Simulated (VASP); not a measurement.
# Ni: single point with RPBE

Ni:

```
Ni
1.0
     2.43790    0.00000    0.00000
    -1.21895    2.11129    0.00000
     0.00000    0.00000    4.00743
Ni
2
Direct
  0.33333 0.66667 0.25000
  0.66667 0.33333 0.75000
```

This cell differs from its parent crystal: volume scaled by 0.92.

| Item | Value |
| --- | --- |
| Program | VASP 6.6.1 |
| Task | single point |
| Functional | RPBE |
| Potentials or basis | VASP PAW PBE potentials, release 64 (Ni) |
| Cutoff | 520 eV |
| k mesh | 16 × 16 × 9 |
| Occupations | fermi-dirac, width 0.1 eV |
| Spin | no spin polarisation |

- Pressure: 18.6 GPa
- Band gap on the k mesh: zero (band 10 reaches 10.26 eV, above the bottom of band 11 at 9.73 eV)

Levels at points of the mesh, in eV from the Fermi level:
```
           k point  band 8  band 9  band 10  band 11  band 12  band 13
(0.00, 0.00, 0.00)   -1.21   -1.21    -0.36    -0.18    -0.18     6.35
(0.50, 0.00, 0.00)   -0.04    0.02     0.09     1.64     3.60     9.88
```

Run time: 20 s on 1 thread of AMD EPYC 9R45 96-Core Processor (Zen 5) (shared host), peak memory 0.13 GiB.

Caveat: the PAW data sets were made with another functional, which shifts forces and pressure a little; the run has no spin polarisation. Spin polarisation is off, so any magnetic state and its effect on volume and gap are missing.
